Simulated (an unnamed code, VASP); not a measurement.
GaP: VASP beside the unnamed code

INCAR

```
ALGO     = Normal         # electronic algorithm
EDIFF    = 1E-6           # SCF threshold, eV
ENCUT    = 520            # plane-wave cutoff, eV
ISIF     = 2              # what is computed and relaxed
ISMEAR   = 0              # smearing method
LASPH    = T              # aspherical terms in the spheres
LCHARG   = T              # write CHGCAR
LELF     = T              # ELF
LREAL    = F              # projectors in reciprocal space
LVHAR    = T            
LWAVE    = F              # write WAVECAR
NBANDS   = 26             # bands
NELM     = 100            # most SCF steps
PREC     = Accurate       # precision mode
SIGMA    = 0.02           # smearing width, eV
```

The input KPOINTS:

```
k-points
0
Gamma
  8 6 8
```

POSCAR

```
GaP
1.0
    3.9554811087      0.0000000000      0.0000000000
    0.0000000000      5.5938950145      0.0000000000
    0.0000000000      0.0000000000      3.7480164972
Ga P
2 2
Direct
    0.0000000000      0.0030612817      0.0000000000
    0.5000000000      0.5030612817      0.5000000000
    0.5000000000      0.2469387183      0.0000000000
    0.0000000000      0.7469387183      0.5000000000
```

Input for the unnamed code:

```yaml
crystal:
  lattice:
    - [3.9554811087, 0.0, 0.0]
    - [0.0, 5.5938950145, 0.0]
    - [0.0, 0.0, 3.7480164972]
  atoms:
    - { symbol: Ga, position: [0.0, 0.0030612817, 0.0] }
    - { symbol: P, position: [0.5, 0.2469387183, 0.0] }
    - { symbol: Ga, position: [0.5, 0.5030612817, 0.5] }
    - { symbol: P, position: [0.0, 0.7469387183, 0.5] }
basis:
  ecutwfc: 420
kpoints:
  mp_grid: { grid: [8, 6, 8] }
  band_path:
    path:
      - [[0.0, 0.0, 0.0], [0.0, -1.0, 0.0], [0.0, -1.0, 0.2755372]]
      - [[0.0, 0.0, 0.7244628], [0.0, 0.0, 0.0], [-0.75, 0.0, 0.0]]
      - [[-0.25, -1.0, 0.0], [0.0, -1.0, 0.0]]
      - [[0.0, 0.0, 0.0], [0.0, -0.5, 0.5], [-0.5, -0.5, 0.5], [-0.5, -0.5, 0.0], [0.0, 0.0, 0.0], [-0.5, 0.0, 0.5], [-0.5, -0.5, 0.5]]
    npoints: 10
hamiltonian:
  xc: lda
  pseudopotentials: { kind: paw, paw: { folder: soft_1 } }
scf:
  occupations: { method: gaussian, width: 0.02 }
  n_extra_bands: 8
output:
  forces: true
  stress: true
  eigenvalues: true
```

Alike in both runs: task single point; functional LDA; k mesh 8 × 6 × 8; occupations gaussian, width 0.02 eV; no spin polarisation.

```csv
,VASP,unnamed code
version,VASP 6.6.1,unnamed code
potentials or method,"VASP PAW LDA potentials, release 64 (Ga_d, P), cutoff 520 eV","scalar-relativistic, plane waves, PAW"
valence electrons in the cell,36,36
```

The unnamed code gave:

```
gap on the k mesh at the Fermi level (eV) : 0.92
least direct gap on the mesh (eV)         : 1.05
pressure (GPa)                            : -4.4
```

Which values does VASP return?

gap on the k mesh at the Fermi level (eV): 0.93; least direct gap on the mesh (eV): 1.08; pressure (GPa): -4.4.

LDA's correlation is that of Perdew and Zunger in VASP and of Perdew and Wang (1992) in the unnamed code.

Time and hardware:

- unnamed code: 5.9 s of wall time on 4 threads of an Intel Xeon Platinum 8488C (Sapphire Rapids), started by `dft run input.yaml --threads 4 --pin off --max-ram 10240MiB --backend cpu --events-out ev --progress --plain --runs-dir out`.

Each time is that of a single run on a host shared with other jobs, which can slow it. A time includes anything else that the run computed. The unnamed code was a development build. These times show the scale of the cost.
